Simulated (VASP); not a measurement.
# CuF (P6_3/mmc) in VASP: further runs

Runs on CuF. Level: r2SCAN. Tasks: single point.

Program: VASP 6.6.1. These are calculated values, not measurements. Logs are shortened: lines on timing, memory, paths and dates and some standing lists are left out, and cuts for length are marked.

### 1 The cell of the first run

It takes space group P6_3/mmc (No. 194, hexagonal). The conventional cell has a = 2.706 Å, b = 2.706 Å, c = 6.271 Å, α = 90.00°, β = 90.00°, γ = 120.00°. Cu (site symmetry -3m) has 6 F at 2.21 Å and 6 Cu at 2.71 Å within 2.9 Å. F (site symmetry -6m2) has 6 Cu at 2.21 Å and 6 F at 2.71 Å within 2.9 Å.

### 2 Single point, r2SCAN (9.94 Å³/atom)

POSCAR reads:

```
CuF
1.0
    2.7061421542      0.0000000000      0.0000000000
   -1.3530710771      2.3435878518      0.0000000000
    0.0000000000      0.0000000000      6.2712938871
Cu F
2 2
Direct
    0.0000000000      0.0000000000      0.0000000000
    0.0000000000      0.0000000000      0.5000000000
    0.3333333333      0.6666666667      0.2500000000
    0.6666666667      0.3333333333      0.7500000000
```

INCAR.step1 reads:

```
SYSTEM = CuF
  PREC = Accurate
  ENCUT = 900
  ISMEAR = -1
  SIGMA = 0.02
  LREAL = .FALSE.
  LASPH = .TRUE.
  NELM = 120
  NBANDS = 34
  GGA = PE
  ALGO = Normal
  EDIFF = 1E-5
  LWAVE = .TRUE.
  LCHARG = .FALSE.
  GGA_COMPAT = .FALSE.
```

INCAR.step2 reads:

```
SYSTEM = CuF
  PREC = Accurate
  ENCUT = 900
  EDIFF = 1E-6
  ISMEAR = -1
  SIGMA = 0.02
  LREAL = .FALSE.
  LASPH = .TRUE.
  NELM = 120
  ALGO = Normal
  ISIF = 2
  LWAVE = .FALSE.
  LCHARG = .TRUE.
  METAGGA = R2SCAN
  LMIXTAU = .TRUE.
  LELF = .TRUE.
  LVHAR = .TRUE.
  NBANDS = 34
  ISTART = 1
  GGA_COMPAT = .FALSE.
```

KPOINTS reads:

```
Automatic mesh
0
G
  9 9 4
  0 0 0
```

Potentials or basis: VASP PAW PBE potentials, release 64 (Cu_sv_GW, F).

Run with:

```sh
$ cat potpaw_PBE.64/Cu_sv_GW/POTCAR potpaw_PBE.64/F/POTCAR > POTCAR
$ cp INCAR.step1 INCAR
$ mpirun -np 1 vasp_std > vasp.out
$ cp INCAR.step2 INCAR
$ mpirun -np 1 vasp_std > vasp.out
```

OUTCAR:

```text
SYSTEM = CuF
   PREC = Accurate
   ENCUT = 900
   EDIFF = 1E-6
   ISMEAR = -1
   LREAL = .FALSE.
   LASPH = .TRUE.
   NELM = 120
   ISIF = 2
   METAGGA = R2SCAN
   ISTART = 1

 ion  position               nearest neighbor table
   1  0.000  0.000  0.000-   3 2.21   4 2.21   4 2.21   3 2.21   4 2.21   3 2.21
   2  0.000  0.000  0.500-   3 2.21   4 2.21   4 2.21   3 2.21   4 2.21   3 2.21
   3  0.333  0.667  0.250-   1 2.21   2 2.21   1 2.21   2 2.21   1 2.21   2 2.21
   4  0.667  0.333  0.750-   1 2.21   2 2.21   1 2.21   2 2.21   1 2.21   2 2.21

  LATTYP: Found a hexagonal cell.
 ALAT       =     2.7061421542
 C/A-ratio  =     2.3174295842

  Lattice vectors:

 A1 = (   2.7061421542,   0.0000000000,   0.0000000000)
 A2 = (  -1.3530710771,   2.3435878518,   0.0000000000)
 A3 = (   0.0000000000,   0.0000000000,   6.2712938871)

Analysis of symmetry for initial positions (statically):
=====================================================================
 Subroutine PRICEL returns:
 Original cell was already a primitive cell.

 Routine SETGRP: Setting up the symmetry group for a
 hexagonal supercell.

 Subroutine GETGRP returns: Found 24 space group operations
 (whereof 12 operations were pure point group operations)
 out of a pool of 24 trial point group operations.

The static configuration has the point symmetry D_3d.
 The point group associated with its full space group is D_6h.

Analysis of symmetry for dynamics (positions and initial velocities):
=====================================================================
 Subroutine PRICEL returns:
 Original cell was already a primitive cell.

 Routine SETGRP: Setting up the symmetry group for a
 hexagonal supercell.

 Subroutine GETGRP returns: Found 24 space group operations
 (whereof 12 operations were pure point group operations)
 out of a pool of 24 trial point group operations.

The dynamic configuration has the point symmetry D_3d.
 The point group associated with its full space group is D_6h.

 Subroutine INISYM returns: Found 24 space group operations
 (whereof 12 operations are pure point group operations),
 and found     1 'primitive' translations

----------------------------------------------------------------------------------------

                                     Primitive cell

  volume of cell :      39.7731

  direct lattice vectors                    reciprocal lattice vectors
     2.706142154  0.000000000  0.000000000     0.369529738  0.213348093  0.000000000
    -1.353071077  2.343587852  0.000000000     0.000000000  0.426696187  0.000000000
     0.000000000  0.000000000  6.271293887     0.000000000  0.000000000  0.159456727

  length of vectors
     2.706142154  2.706142154  6.271293887     0.426696187  0.426696187  0.159456727

  position of ions in fractional coordinates (direct lattice)
     0.000000000  0.000000000  0.000000000
     0.000000000  0.000000000  0.500000000
     0.333333333  0.666666667  0.250000000
     0.666666667  0.333333333  0.750000000

  ion indices of the primitive-cell ions
   primitive index   ion index
                 1           1
                 2           2
                 3           3
                 4           4

----------------------------------------------------------------------------------------

 KPOINTS: Automatic mesh

Automatic generation of k-mesh.
 Grid dimensions read from file:
 generate k-points for:    9    9    4

 Generating k-lattice:

  Cartesian coordinates                     Fractional coordinates (reciprocal lattice)
     0.041058860  0.023705344  0.000000000     0.111111111  0.000000000  0.000000000
     0.000000000  0.047410687  0.000000000     0.000000000  0.111111111  0.000000000
     0.000000000  0.000000000  0.039864182     0.000000000  0.000000000  0.250000000

  Length of vectors
     0.047410687  0.047410687  0.039864182

  Shift w.r.t. Gamma in fractional coordinates (k-lattice)
     0.000000000  0.000000000  0.000000000

 Subroutine IBZKPT returns following result:
 ===========================================

 Found     36 irreducible k-points:

 Following reciprocal coordinates:
            Coordinates               Weight
  0.000000  0.000000  0.000000      1.000000
  0.111111 -0.000000  0.000000      6.000000
  0.222222 -0.000000  0.000000      6.000000
  0.333333 -0.000000  0.000000      6.000000
  0.444444 -0.000000  0.000000      6.000000
  0.111111  0.111111  0.000000      6.000000
[... 16 lines left out ...]
  0.333333  0.222222  0.250000     24.000000
  0.333333  0.333333  0.250000      4.000000
 [... further k-points ...]
   k-points           NKPTS =     36   k-points in BZ     NKDIM =     36   number of bands    NBANDS=     34
   number of dos      NEDOS =    301   number of ions     NIONS =      4
   total plane-waves  NPLWV =  50176
   dimension x,y,z NGX =    28 NGY =   28 NGZ =   64
   dimension x,y,z NGXF=    56 NGYF=   56 NGZF=  128
   ions per type =               2   2
   NGX,Y,Z   is equivalent  to a cutoff of  17.20, 17.20, 16.97 a.u.
   NGXF,Y,Z  is equivalent  to a cutoff of  34.40, 34.40, 33.93 a.u.
 SYSTEM =  CuF
   PREC   = accura    normal or accurate (medium, high low for compatibility)
   ISTART =      1    job   : 0-new  1-cont  2-samecut
   ICHARG =      0    charge: 1-file 2-atom 10-const
   ISPIN  =      1    spin polarized calculation?
   LNONCOLLINEAR =      F non collinear calculations
   LSORBIT =      F    spin-orbit coupling
   LASPH  =      T    aspherical Exc in radial PAW
   ENCUT  =  900.0 eV  66.15 Ry    8.13 a.u.   6.62  6.62 15.34*2*pi/ulx,y,z
   NELM   =    120;   NELMIN=  2; NELMDL=  0     # of ELM steps
   EDIFF  = 0.1E-05   stopping-criterion for ELM
   LREAL  =      F    real-space projection
   EDIFFG = 0.1E-04   stopping-criterion for IOM
   NSW    =      0    number of steps for IOM
   IBRION =     -1    ionic relax: 0-MD 1-quasi-New 2-CG
   NFREE  =      0    steps in history (QN), initial steepest desc. (CG)
   ISIF   =      2    stress and relaxation
   ISYM   =      2    0-nonsym 1-usesym 2-fastsym
   POTIM  = 0.5000    time-step for ionic-motion
   TEBEG  =    0.0;   TEEND  =   0.0 temperature during run
   PSTRESS=    0.0 pullay stress
   NELECT =      52.0000    total number of electrons
   NUPDOWN=      -1.0000    fix difference up-down
   EMIN   =  10.00;   EMAX   =-10.00  energy-range for DOS
   EFERMI =   0.00;   METHOD = LEGACY
   ISMEAR =    -1;   SIGMA  =   0.02  broadening in eV -4-tet -1-fermi 0-gaus
   EFERMI_NEDOS =   21; number of points for ismear=-14 and -15
   IALGO  =     38    algorithm
   IMIX   =      4    mixing-type and parameters
     AMIX     =   0.40;   BMIX     =  1.00
     AMIX_MAG =   1.60;   BMIX_MAG =  1.00
  volume/ion in A,a.u.               =       9.94        67.10
  Fermi-wavevector in a.u.,A,eV,Ry     =   1.790110  3.382817 43.599764  3.204492
  Thomas-Fermi vector in A             =   2.852947
   LORBIT       =      0    0 simple, 1 ext, 2 COOP (PROOUT), +10 PAW based schemes
   METAGGA = R2SCAN    functional components
   LHFCALC =     F    Hartree Fock is set to
   AEXX    =    0.0000 exact exchange contribution
   IVDW    =     0    specifies the selected vdW correction
   LEPSILON=     F    determine dielectric tensor
   LRPA    =     F    only Hartree local field effects (RPA)
 non-spin polarized calculation
  energy-cutoff  :      900.00
  volume of cell :       39.77
 maximum number of plane-waves:      2478
 NGX is ok and might be reduce to    28

 number of electron      52.0000001 magnetization

 Free energy of the ion-electron system (eV)
  ---------------------------------------------------
  ext. energy  EPLUGINS =         0.00000000
  ---------------------------------------------------
  free energy    TOTEN  =       -31.83296495 eV

  energy without entropy =      -31.83000533  energy(sigma->0) =      -31.83148514

 E-fermi :   5.3623     XC(G=0): -13.0153

 val. band max:        5.3487519187   @ k =   0.3333   0.3333   0.5000
 cond. band min:       5.7731524363   @ k =   0.1111  -0.0000   0.2500
 fundamental gap:      0.4244005176
 Fermi energy:         5.3623238681

 k-point     1 :       0.0000    0.0000    0.0000
  band No.  band energies     occupation
      1    -109.2753      2.00000
      2    -109.2753      2.00000
      3     -65.1893      2.00000
      4     -65.1893      2.00000
      5     -65.1891      2.00000
      6     -65.1891      2.00000
[... 26 lines left out ...]
     33      25.6498      0.00000
     34      27.5967      0.00000

 k-point     2 :       0.1111   -0.0000    0.0000
  band No.  band energies     occupation
      1    -109.2749      2.00000
      2    -109.2748      2.00000
      3     -65.1944      2.00000
      4     -65.1941      2.00000
      5     -65.1907      2.00000
      6     -65.1904      2.00000
[... 26 lines left out ...]
     33      25.3268      0.00000
     34      25.4035      0.00000

 k-point     3 :       0.2222   -0.0000    0.0000
  band No.  band energies     occupation
      1    -109.2737      2.00000
      2    -109.2736      2.00000
      3     -65.2072      2.00000
      4     -65.2068      2.00000
      5     -65.1939      2.00000
      6     -65.1936      2.00000
[... 26 lines left out ...]
     33      22.1620      0.00000
     34      23.1343      0.00000

 k-point     4 :       0.3333   -0.0000    0.0000
  band No.  band energies     occupation
      1    -109.2724      2.00000
      2    -109.2722      2.00000
      3     -65.2216      2.00000
      4     -65.2212      2.00000
      5     -65.1976      2.00000
      6     -65.1973      2.00000
[... 26 lines left out ...]
     33      21.3211      0.00000
     34      22.4410      0.00000

 k-point     5 :       0.4444   -0.0000    0.0000
  band No.  band energies     occupation
      1    -109.2715      2.00000
      2    -109.2713      2.00000
      3     -65.2311      2.00000
      4     -65.2305      2.00000
      5     -65.2001      2.00000
      6     -65.1997      2.00000
[... 621 lines left out ...]
 k-point    22 :       0.2222    0.2222    0.2500
  band No.  band energies     occupation
      1    -109.2718      2.00000
      2    -109.2716      2.00000
      3     -65.2225      2.00000
      4     -65.2222      2.00000
      5     -65.2047      2.00000
      6     -65.2045      2.00000
[... 26 lines left out ...]
     33      17.8344      0.00000
     34      20.8455      0.00000

 k-point    23 :       0.3333    0.2222    0.2500
  band No.  band energies     occupation
      1    -109.2711      2.00000
      2    -109.2709      2.00000
      3     -65.2259      2.00000
      4     -65.2255      2.00000
      5     -65.2104      2.00000
      6     -65.2101      2.00000
[... 26 lines left out ...]
     33      18.1559      0.00000
     34      20.7803      0.00000

 k-point    24 :       0.3333    0.3333    0.2500
  band No.  band energies     occupation
      1    -109.2709      2.00000
      2    -109.2707      2.00000
      3     -65.2197      2.00000
      4     -65.2197      2.00000
      5     -65.2194      2.00000
      6     -65.2194      2.00000
[... 26 lines left out ...]
     33      18.4591      0.00000
     34      20.8992      0.00000

 [... further k-points ...]

------------------------ aborting loop because EDIFF is reached ----------------------------------------

  FORCE on cell =-STRESS in cart. coord.  units (eV):
  Direction    XX          YY          ZZ          XY          YZ          ZX
  --------------------------------------------------------------------------------------
  -------------------------------------------------------------------------------------
  Total        1.5641670      1.5641670      2.5053922      0.0000000      0.0000000      0.0000000
  in kB       63.0093082     63.0093082    100.9246643      0.0000000      0.0000000      0.0000000
  external PRESSURE =      75.6477602 kB  Pullay stress =       0.0000000 kB

 VOLUME and BASIS-vectors are now :
 -----------------------------------------------------------------------------
  energy-cutoff  :      900.00
  volume of cell :       39.77
      direct lattice vectors                 reciprocal lattice vectors
     2.706142154  0.000000000  0.000000000     0.369529738  0.213348093  0.000000000
    -1.353071077  2.343587852  0.000000000     0.000000000  0.426696187  0.000000000
     0.000000000  0.000000000  6.271293887     0.000000000  0.000000000  0.159456727

 POSITION                                       TOTAL-FORCE (eV/Angst)
 -----------------------------------------------------------------------------------
      0.00000      0.00000      0.00000         0.000000      0.000000     -0.000000
      0.00000      0.00000      3.13565         0.000000      0.000000     -0.000000
     -0.00000      1.56239      1.56782        -0.000000      0.000000     -0.000000
      1.35307      0.78120      4.70347        -0.000000      0.000000      0.000000
 -----------------------------------------------------------------------------------
    total drift:                               -0.000000     -0.000000      0.000000

  FREE ENERGIE OF THE ION-ELECTRON SYSTEM (eV)
  ---------------------------------------------------
  free  energy   TOTEN  =       -31.8329649479 eV

  energy  without entropy=      -31.8300053253  energy(sigma->0) =      -31.83148514
```

Run time: 4.9 min. Hardware: 1 thread of AMD EPYC 9R45 (Zen 5), shared host; peak memory 0.26 GiB.

What came out:

```yaml
Free_energy: -31.8330 eV
Pressure: 7.6 GPa
Band_gap_on_the_k_mesh: zero (bands 26 and 27 overlap by 0.41 eV)
```

Levels at points of the mesh, in eV from the Fermi level:
```
           k point  band 23  band 24  band 25  band 26  band 27  band 28  band 29  band 30
(0.00, 0.00, 0.00)    -0.73    -0.73    -0.49    -0.42    -0.42     3.88     6.12    14.06
(0.00, 0.00, 0.50)    -0.61    -0.61    -0.61    -0.61     1.05     1.05     9.54     9.54
```

Caveat: the cell stands under pressure; semilocal functionals underestimate gaps, and a narrow one can read as zero; the PAW data sets were made with another functional, which shifts forces and pressure a little.

### 3 Single point, r2SCAN (11.21 Å³/atom)

This run uses another cell than the first one, of 11.21 Å³/atom.

POSCAR reads:

```
CuF
1.0
    2.8167174026      0.0000000000      0.0000000000
   -1.4083587013      2.4393488259      0.0000000000
    0.0000000000      0.0000000000      6.5275442389
Cu F
2 2
Direct
    0.0000000000      0.0000000000      0.0000000000
    0.0000000000      0.0000000000      0.5000000000
    0.3333333333      0.6666666667      0.2500000000
    0.6666666667      0.3333333333      0.7500000000
```

INCAR.step1 reads:

```
ALGO     = Normal         # electronic algorithm
EDIFF    = 1E-5           # SCF threshold, eV
ENCUT    = 900            # plane-wave cutoff, eV
GGA      = PE             # functional
GGA_COMPAT= F            
ISMEAR   = -1             # smearing method
LASPH    = T              # aspherical terms in the spheres
LCHARG   = F              # write CHGCAR
LREAL    = F              # projectors in reciprocal space
LWAVE    = T              # write WAVECAR
NBANDS   = 34             # bands
NELM     = 120            # most SCF steps
PREC     = Accurate       # precision mode
SIGMA    = 0.02           # smearing width, eV
```

INCAR.step2 reads:

```
ALGO     = Normal         # electronic algorithm
EDIFF    = 1E-6           # SCF threshold, eV
ENCUT    = 900            # plane-wave cutoff, eV
GGA_COMPAT= F            
ISIF     = 2              # what is computed and relaxed
ISMEAR   = -1             # smearing method
ISTART   = 1            
LASPH    = T              # aspherical terms in the spheres
LCHARG   = F              # write CHGCAR
LMIXTAU  = T            
LREAL    = F              # projectors in reciprocal space
LWAVE    = F              # write WAVECAR
METAGGA  = R2SCAN         # meta-GGA
NBANDS   = 34             # bands
NELM     = 120            # most SCF steps
PREC     = Accurate       # precision mode
SIGMA    = 0.02           # smearing width, eV
```

KPOINTS reads:

```
k-points
0
Gamma
  9 9 4
```

Potentials or basis: VASP PAW PBE potentials, release 64 (Cu_sv_GW, F).

Run with:

```sh
$ cat potpaw_PBE.64/Cu_sv_GW/POTCAR potpaw_PBE.64/F/POTCAR > POTCAR
$ cp INCAR.step1 INCAR
$ mpirun -np 1 vasp_std > vasp.out
$ cp INCAR.step2 INCAR
$ mpirun -np 1 vasp_std > vasp.out
```

Wall time 7.5 min (1 thread of Intel Xeon Platinum 8259CL at 2.50GHz (Skylake/Cascade Lake), shared host); peak memory 0.31 GiB.

Results (log left out):

* Free energy: -31.8383 eV
* Pressure: -6.1 GPa
* Band gap on the k mesh: zero (bands 26 and 27 overlap by 0.32 eV)

Stress tensor (GPa, compression positive):
```
-4.96  0.00  0.00
 0.00 -4.96  0.00
 0.00  0.00 -8.40
```

Levels at points of the mesh, in eV from the Fermi level:
| k point | band 24 | band 25 | band 26 | band 27 | band 28 | band 29 |
| --- | --- | --- | --- | --- | --- | --- |
| (0.00, 0.00, 0.00) | -0.58 | -0.48 | -0.34 | -0.34 | 3.43 | 5.78 |
| (0.00, 0.00, 0.50) | -0.48 | -0.48 | -0.48 | 0.88 | 0.88 | 8.98 |

Caveat: the cell stands under tension; semilocal functionals underestimate gaps, and a narrow one can read as zero; the PAW data sets were made with another functional, which shifts forces and pressure a little.

### 4 Single point, r2SCAN (10.90 Å³/atom)

This run uses another cell than the first one, of 10.90 Å³/atom.

POSCAR reads:

```
CuF
1.0
    2.7898898925      0.0000000000      0.0000000000
   -1.3949449462      2.4161155207      0.0000000000
    0.0000000000      0.0000000000      6.4653733734
Cu F
2 2
Direct
    0.0000000000      0.0000000000      0.0000000000
    0.0000000000      0.0000000000      0.5000000000
    0.3333333333      0.6666666667      0.2500000000
    0.6666666667      0.3333333333      0.7500000000
```

INCAR.step1 reads:

```
PREC = Accurate
ENCUT = 900
ISMEAR = -1
SIGMA = 0.02
LREAL = F
LASPH = T
NELM = 120
NBANDS = 34
GGA = PE
ALGO = Normal
EDIFF = 1E-5
LWAVE = T
LCHARG = F
GGA_COMPAT = F
```

INCAR.step2 reads:

```
PREC = Accurate
ENCUT = 900
EDIFF = 1E-6
ISMEAR = -1
SIGMA = 0.02
LREAL = F
LASPH = T
NELM = 120
ALGO = Normal
ISIF = 2
LWAVE = F
LCHARG = F
METAGGA = R2SCAN
LMIXTAU = T
NBANDS = 34
ISTART = 1
GGA_COMPAT = F
```

KPOINTS reads:

```
regular mesh
0
Gamma
  9 9 4
```

Run with:

```sh
$ cat potpaw_PBE.64/Cu_sv_GW/POTCAR potpaw_PBE.64/F/POTCAR > POTCAR
$ cp INCAR.step1 INCAR
$ mpirun -np 1 vasp_std > vasp.out
$ cp INCAR.step2 INCAR
$ mpirun -np 1 vasp_std > vasp.out
```

It took 8.6 min on 1 thread of Intel Xeon Platinum 8375C at 2.90GHz (Ice Lake), shared host; peak memory 0.31 GiB.

It converged, with:

```yaml
Free_energy: -31.8752 eV
Pressure: -3.5 GPa
Band_gap_on_the_k_mesh: zero (bands 26 and 27 overlap by 0.34 eV)
```

Stress tensor (GPa, compression positive):
```
-2.79  0.00  0.00
 0.00 -2.79  0.00
 0.00  0.00 -4.98
```

Levels at points of the mesh, in eV from the Fermi level:
| k point | band 22 | band 23 | band 24 | band 25 | band 26 | band 27 | band 28 | band 29 | band 30 | band 31 |
| --- | --- | --- | --- | --- | --- | --- | --- | --- | --- | --- |
| (0.00, 0.00, 0.00) | -1.10 | -0.61 | -0.61 | -0.49 | -0.35 | -0.35 | 3.53 | 5.86 | 13.39 | 14.66 |
| (0.00, 0.00, 0.50) | -1.15 | -0.51 | -0.51 | -0.51 | -0.51 | 0.91 | 0.91 | 9.11 | 9.11 | 19.69 |

Caveat: the cell stands under tension; semilocal functionals underestimate gaps, and a narrow one can read as zero; the PAW data sets were made with another functional, which shifts forces and pressure a little.

(Part 1 of 2 ends here.)

The gap in the log of VASP goes by the Fermi energy; the results here count the filled bands.